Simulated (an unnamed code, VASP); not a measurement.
## Co: VASP beside the unnamed code

```
CELL_PARAMETERS angstrom
3.80349 0.00000 0.00000
-1.90175 3.29392 0.00000
0.00000 0.00000 2.34459
ATOMIC_POSITIONS crystal
Co 0.00000 0.00000 0.00000
Co 0.33333 0.66667 0.50000
Co 0.66667 0.33333 0.50000
```

Alike in both runs: task single point; functional LDA; k mesh 11 × 11 × 15; occupations fermi-dirac, width 0.05 eV; collinear spin.

|  | VASP | unnamed code |
| --- | --- | --- |
| version | VASP 6.6.1 | unnamed code |
| potentials or method | VASP PAW LDA potentials, release 64 (Co_sv) | plane waves (420 eV) with PAW, scalar-relativistic |
| plane-wave cutoff (eV) | 690 | 420 |
| valence electrons in the cell | 51 | 51 |

```tsv
	VASP	unnamed code	unnamed code less VASP
pressure (GPa)	9.0	11.0	+2.06
traceless stress, the component that is largest in VASP (GPa)	-1.67	-1.31	+0.360
net moment per atom (μB)	1.46	1.50	+0.037
size of the moment on the site where the two differ most (μB)	1.47	1.52	+0.049
```

The unnamed code warns that its potentials were made for another functional, while VASP's fit it. LDA's correlation is that of Perdew and Zunger in VASP and of Perdew and Wang (1992) in the unnamed code. Site moments also hang on the region over which each program counts them.
